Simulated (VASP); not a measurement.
# CuAu (P2/m) in VASP: single point with PBEsol

Aim: the single point of CuAu with PBEsol.

Everything below comes from runs of VASP 6.6.1. Logs are shortened: lines on timing, memory, paths and dates and some standing lists are left out, and cuts for length are marked.

### Step 1. The cell of the first run

It takes space group P2/m (No. 10, monoclinic). Conventional cell: a = 2.800 Å, b = 2.800 Å, c = 3.670 Å, α = 90.00°, β = 90.43°, γ = 90.00°. Within 3.7 Å of Cu (site symmetry 2/m) lie 8 Au at 2.69 to 2.71 Å and 6 Cu at 2.80 to 3.67 Å. Within 3.7 Å of Au (site symmetry 2/m) lie 8 Cu at 2.69 to 2.71 Å and 6 Au at 2.80 to 3.67 Å.

### Step 2. Single point, PBEsol (strain +0.0075 x Voigt [0, 0, 0, 1, 0, 0])

File INCAR:

```
ALGO     = Fast           # electronic algorithm
EDIFF    = 1E-6           # SCF threshold, eV
ENCUT    = 520            # plane-wave cutoff, eV
GGA      = PS             # functional
ISIF     = 2              # what is computed and relaxed
ISMEAR   = 0              # smearing method
LASPH    = T              # aspherical terms in the spheres
LCHARG   = F              # write CHGCAR
LREAL    = F              # projectors in reciprocal space
LWAVE    = F              # write WAVECAR
NBANDS   = 18             # bands
NELM     = 100            # most SCF steps
PREC     = Accurate       # precision mode
SIGMA    = 0.15           # smearing width, eV
```

File KPOINTS:

```
k-points
0
Gamma
  18 18 14
```

File POSCAR:

```
CuAu
1.0
    2.8000000000      0.0000000000      0.0000000000
    0.0000000000      2.8000000000      0.0105000000
    0.0000000000      0.0137625000      3.6700000000
Cu Au
1 1
Direct
    0.5000000000      0.5000000000      0.5000000000
    0.0000000000      0.0000000000      0.0000000000
```

Potentials or basis: VASP PAW PBE potentials, release 64 (Cu, Au).

The run is started by

```console
$ cat potpaw_PBE.64/Cu/POTCAR potpaw_PBE.64/Au/POTCAR > POTCAR
$ mpirun -np 1 vasp_std > vasp.out
```

OUTCAR:

```text
EDIFF = 1E-6
   ENCUT = 520
   GGA = PS
   ISIF = 2
   ISMEAR = 0
   LASPH = T
   LREAL = F
   NELM = 100
   PREC = Accurate

 ion  position               nearest neighbor table
   1  0.500  0.500  0.500-   2 2.69   2 2.69   2 2.69   2 2.69   2 2.71   2 2.71   2 2.71   2 2.71

   2  0.000  0.000  0.000-   1 2.69   1 2.69   1 2.69   1 2.69   1 2.71   1 2.71   1 2.71   1 2.71

  LATTYP: Found a simple monoclinic cell.
 ALAT       =     2.8000196874
 B/A-ratio  =     0.9999929688
 C/A-ratio  =     1.3107142857
 COS(beta)  =    -0.0074998945

  Lattice vectors:

 A1 = (   0.0000000000,   2.8000000000,   0.0105000000)
 A2 = (   2.8000000000,   0.0000000000,   0.0000000000)
 A3 = (   0.0000000000,  -0.0137625000,  -3.6700000000)

Analysis of symmetry for initial positions (statically):
=====================================================================
 Subroutine PRICEL returns:
 Original cell was already a primitive cell.

 Routine SETGRP: Setting up the symmetry group for a
 simple monoclinic supercell.

 Subroutine GETGRP returns: Found  4 space group operations
 (whereof  4 operations were pure point group operations)
 out of a pool of  4 trial point group operations.

The static configuration has the point symmetry C_2h.

Analysis of symmetry for dynamics (positions and initial velocities):
=====================================================================
 Subroutine PRICEL returns:
 Original cell was already a primitive cell.

 Routine SETGRP: Setting up the symmetry group for a
 simple monoclinic supercell.

 Subroutine GETGRP returns: Found  4 space group operations
 (whereof  4 operations were pure point group operations)
 out of a pool of  4 trial point group operations.

The dynamic configuration has the point symmetry C_2h.

 Subroutine INISYM returns: Found  4 space group operations
 (whereof  4 operations are pure point group operations),
 and found     1 'primitive' translations

----------------------------------------------------------------------------------------

                                     Primitive cell

  volume of cell :      28.7724

  direct lattice vectors                    reciprocal lattice vectors
     2.800000000  0.000000000  0.000000000     0.357142857  0.000000000  0.000000000
     0.000000000  2.800000000  0.010500000     0.000000000  0.357147880 -0.001339305
     0.000000000  0.013762500  3.670000000     0.000000000 -0.001021813  0.272483396

  length of vectors
     2.800000000  2.800019687  3.670025805     0.357142857  0.357150391  0.272485312

  position of ions in fractional coordinates (direct lattice)
     0.500000000  0.500000000  0.500000000
     0.000000000  0.000000000  0.000000000

  ion indices of the primitive-cell ions
   primitive index   ion index
                 1           1
                 2           2

----------------------------------------------------------------------------------------

 KPOINTS: k-points

Automatic generation of k-mesh.
 Grid dimensions read from file:
 generate k-points for:   18   18   14

 Generating k-lattice:

  Cartesian coordinates                     Fractional coordinates (reciprocal lattice)
     0.019841270  0.000000000  0.000000000     0.055555556  0.000000000  0.000000000
     0.000000000  0.019841549 -0.000074406     0.000000000  0.055555556  0.000000000
     0.000000000 -0.000072987  0.019463100     0.000000000  0.000000000  0.071428571

  Length of vectors
     0.019841270  0.019841688  0.019463237

  Shift w.r.t. Gamma in fractional coordinates (k-lattice)
     0.000000000  0.000000000  0.000000000

 Subroutine IBZKPT returns following result:
 ===========================================

 Found   1280 irreducible k-points:

 Following reciprocal coordinates:
            Coordinates               Weight
  0.000000  0.000000  0.000000      1.000000
  0.055556  0.000000  0.000000      2.000000
  0.111111  0.000000  0.000000      2.000000
  0.166667  0.000000  0.000000      2.000000
  0.222222  0.000000  0.000000      2.000000
  0.277778  0.000000  0.000000      2.000000
[... 16 lines left out ...]
  0.111111  0.111111  0.000000      4.000000
  0.166667  0.111111  0.000000      4.000000
 [... further k-points ...]
   k-points           NKPTS =   1280   k-points in BZ     NKDIM =   1280   number of bands    NBANDS=     18
   number of dos      NEDOS =    301   number of ions     NIONS =      2
   total plane-waves  NPLWV =  16128
   dimension x,y,z NGX =    24 NGY =   24 NGZ =   28
   dimension x,y,z NGXF=    48 NGYF=   48 NGZF=   56
   ions per type =               1   1
   NGX,Y,Z   is equivalent  to a cutoff of  14.25, 14.25, 12.68 a.u.
   NGXF,Y,Z  is equivalent  to a cutoff of  28.50, 28.50, 25.37 a.u.
 SYSTEM =  unknown system
   PREC   = accura    normal or accurate (medium, high low for compatibility)
   ISTART =      0    job   : 0-new  1-cont  2-samecut
   ICHARG =      2    charge: 1-file 2-atom 10-const
   ISPIN  =      1    spin polarized calculation?
   LNONCOLLINEAR =      F non collinear calculations
   LSORBIT =      F    spin-orbit coupling
   LASPH  =      T    aspherical Exc in radial PAW
   ENCUT  =  520.0 eV  38.22 Ry    6.18 a.u.   5.21  5.21  6.82*2*pi/ulx,y,z
   NELM   =    100;   NELMIN=  2; NELMDL= -5     # of ELM steps
   EDIFF  = 0.1E-05   stopping-criterion for ELM
   LREAL  =      F    real-space projection
   EDIFFG = 0.1E-04   stopping-criterion for IOM
   NSW    =      0    number of steps for IOM
   IBRION =     -1    ionic relax: 0-MD 1-quasi-New 2-CG
   NFREE  =      0    steps in history (QN), initial steepest desc. (CG)
   ISIF   =      2    stress and relaxation
   ISYM   =      2    0-nonsym 1-usesym 2-fastsym
   POTIM  = 0.5000    time-step for ionic-motion
   TEBEG  =    0.0;   TEEND  =   0.0 temperature during run
   PSTRESS=    0.0 pullay stress
   NELECT =      22.0000    total number of electrons
   NUPDOWN=      -1.0000    fix difference up-down
   EMIN   =  10.00;   EMAX   =-10.00  energy-range for DOS
   EFERMI =   0.00;   METHOD = LEGACY
   ISMEAR =     0;   SIGMA  =   0.15  broadening in eV -4-tet -1-fermi 0-gaus
   EFERMI_NEDOS =   21; number of points for ismear=-14 and -15
   IALGO  =     68    algorithm
   IMIX   =      4    mixing-type and parameters
     AMIX     =   0.40;   BMIX     =  1.00
     AMIX_MAG =   1.60;   BMIX_MAG =  1.00
  volume/ion in A,a.u.               =      14.39        97.08
  Fermi-wavevector in a.u.,A,eV,Ry     =   1.497007  2.828932 30.491048  2.241029
  Thomas-Fermi vector in A             =   2.608950
   LORBIT       =      0    0 simple, 1 ext, 2 COOP (PROOUT), +10 PAW based schemes
   GGA     = PS    functional components
   LHFCALC =     F    Hartree Fock is set to
   AEXX    =    0.0000 exact exchange contribution
   IVDW    =     0    specifies the selected vdW correction
   LEPSILON=     F    determine dielectric tensor
   LRPA    =     F    only Hartree local field effects (RPA)
 non-spin polarized calculation
 RMM-DIIS sequential band-by-band and
 Gauss-broadening in eV      SIGMA  =   0.15
  energy-cutoff  :      520.00
  volume of cell :       28.77
 maximum number of plane-waves:       796
 NGX is ok and might be reduce to    24

 number of electron      22.0000010 magnetization

 Free energy of the ion-electron system (eV)
  ---------------------------------------------------
  ext. energy  EPLUGINS =         0.00000000
  ---------------------------------------------------
  free energy    TOTEN  =        -8.35768820 eV

  energy without entropy =       -8.35052880  energy(sigma->0) =       -8.35410850

 E-fermi :   8.7245     XC(G=0): -12.9041

 val. band max:        8.7235127750   @ k =   0.3333   0.1111   0.4286
 cond. band min:       8.7252780566   @ k =   0.1111   0.3333   0.4286
 fundamental gap:      0.0017652816
 Fermi energy:         8.7245268205

 k-point     1 :       0.0000    0.0000    0.0000
  band No.  band energies     occupation
      1      -1.2174      2.00000
      2       2.0200      2.00000
      3       2.1781      2.00000
      4       4.6194      2.00000
      5       4.6197      2.00000
      6       5.7133      2.00000
[... 10 lines left out ...]
     17      25.6340      0.00000
     18      26.1350      0.00000

 k-point     2 :       0.0556    0.0000    0.0000
  band No.  band energies     occupation
      1      -1.1442      2.00000
      2       2.0592      2.00000
      3       2.2181      2.00000
      4       4.5746      2.00000
      5       4.6370      2.00000
      6       5.6814      2.00000
[... 10 lines left out ...]
     17      26.1723      0.00000
     18      26.2023      0.00000

 k-point     3 :       0.1111    0.0000    0.0000
  band No.  band energies     occupation
      1      -0.9289      2.00000
      2       2.1552      2.00000
      3       2.3552      2.00000
      4       4.4434      2.00000
      5       4.6881      2.00000
      6       5.5882      2.00000
[... 10 lines left out ...]
     17      26.2238      0.00000
     18      27.6911      0.00000

 k-point     4 :       0.1667    0.0000    0.0000
  band No.  band energies     occupation
      1      -0.5840      2.00000
      2       2.2786      2.00000
      3       2.6041      2.00000
      4       4.2380      2.00000
      5       4.7706      2.00000
      6       5.4418      2.00000
[... 375 lines left out ...]
      4       4.4375      2.00000
      5       4.6577      2.00000
      6       5.5463      2.00000
[... 10 lines left out ...]
     17      26.2892      0.00000
     18      27.5784      0.00000

 k-point    23 :       0.1111    0.1111    0.0000
  band No.  band energies     occupation
      1      -0.6413      2.00000
      2       2.3483      2.00000
      3       2.4679      2.00000
      4       4.3809      2.00000
      5       4.6056      2.00000
      6       5.4275      2.00000
[... 10 lines left out ...]
     17      26.6487      0.00000
     18      27.3272      0.00000

 k-point    24 :       0.1667    0.1111    0.0000
  band No.  band energies     occupation
      1      -0.2987      2.00000
      2       2.4993      2.00000
      3       2.6796      2.00000
      4       4.2077      2.00000
      5       4.6025      2.00000
      6       5.2519      2.00000
[... 10 lines left out ...]
     17      26.4113      0.00000
     18      28.0738      0.00000

 [... further k-points ...]

------------------------ aborting loop because EDIFF is reached ----------------------------------------

  FORCE on cell =-STRESS in cart. coord.  units (eV):
  Direction    XX          YY          ZZ          XY          YZ          ZX
  --------------------------------------------------------------------------------------
  -------------------------------------------------------------------------------------
  Total       -0.2714607     -0.2723397     -0.3875579      0.0000000     -0.0789622      0.0000000
  in kB      -15.1161593    -15.1651086    -21.5809789      0.0000000     -4.3969709      0.0000000
  external PRESSURE =     -17.2874156 kB  Pullay stress =       0.0000000 kB

 VOLUME and BASIS-vectors are now :
 -----------------------------------------------------------------------------
  energy-cutoff  :      520.00
  volume of cell :       28.77
      direct lattice vectors                 reciprocal lattice vectors
     2.800000000  0.000000000  0.000000000     0.357142857  0.000000000  0.000000000
     0.000000000  2.800000000  0.010500000     0.000000000  0.357147880 -0.001339305
     0.000000000  0.013762500  3.670000000     0.000000000 -0.001021813  0.272483396

 POSITION                                       TOTAL-FORCE (eV/Angst)
 -----------------------------------------------------------------------------------
      1.40000      1.40688      1.84025         0.000000      0.000000      0.000000
      0.00000      0.00000      0.00000         0.000000     -0.000000      0.000000
 -----------------------------------------------------------------------------------
    total drift:                                0.000000      0.000000     -0.000000

  FREE ENERGIE OF THE ION-ELECTRON SYSTEM (eV)
  ---------------------------------------------------
  free  energy   TOTEN  =        -8.3576881991 eV

  energy  without entropy=       -8.3505288001  energy(sigma->0) =       -8.35410850
```

It took 3.9 min on 1 thread of Intel Xeon 6975P-C (Granite Rapids), shared host; peak memory 0.74 GiB.

What came out:

| Item | Value |
| --- | --- |
| Free energy | -8.3577 eV |
| Pressure | -1.7 GPa |
| Band gap on the k mesh | zero (bands 11 and 12 overlap by 7.35 eV) |

Stress tensor (GPa, compression positive):
```
-1.51  0.00  0.00
 0.00 -1.52 -0.44
 0.00 -0.44 -2.16
```

Levels at points of the mesh, in eV from the Fermi level:
| k point | band 7 | band 8 | band 9 | band 10 | band 11 | band 12 | band 13 | band 14 | band 15 | band 16 |
| --- | --- | --- | --- | --- | --- | --- | --- | --- | --- | --- |
| (0.00, 0.00, 0.00) | -2.87 | -2.16 | -1.70 | -1.48 | -1.48 | 2.03 | 8.11 | 10.01 | 10.02 | 16.80 |
| (0.50, 0.00, 0.00) | -3.09 | -3.01 | -2.44 | -2.23 | -0.88 | -0.13 | 9.42 | 9.52 | 11.39 | 11.43 |
| (0.00, 0.50, 0.00) | -3.09 | -3.01 | -2.44 | -2.23 | -0.88 | -0.13 | 9.35 | 9.59 | 11.29 | 11.53 |
| (0.50, 0.50, 0.00) | -1.65 | -1.64 | -1.38 | -1.38 | 0.58 | 0.58 | 5.19 | 6.93 | 10.06 | 11.60 |
| (0.00, 0.00, 0.50) | -3.25 | -2.74 | -2.39 | -2.36 | -2.36 | -2.00 | 14.36 | 14.62 | 14.63 | 15.18 |
| (0.50, 0.00, 0.50) | -1.85 | -1.74 | -1.61 | -1.55 | -1.15 | -1.14 | 2.70 | 4.44 | 15.85 | 16.29 |
| (0.00, 0.50, 0.50) | -1.85 | -1.74 | -1.61 | -1.55 | -1.19 | -1.10 | 2.70 | 4.44 | 15.87 | 16.27 |
| (0.50, 0.50, 0.50) | -3.19 | -2.17 | -1.65 | -1.63 | 5.35 | 5.48 | 5.51 | 6.21 | 6.90 | 7.04 |

Caveat: the cell differs from its parent crystal (strain +0.0075 x Voigt [0, 0, 0, 1, 0, 0]); the PAW data sets were made with another functional, which shifts forces and pressure a little; spin-orbit coupling is left out, which moves the levels of the heavy elements.
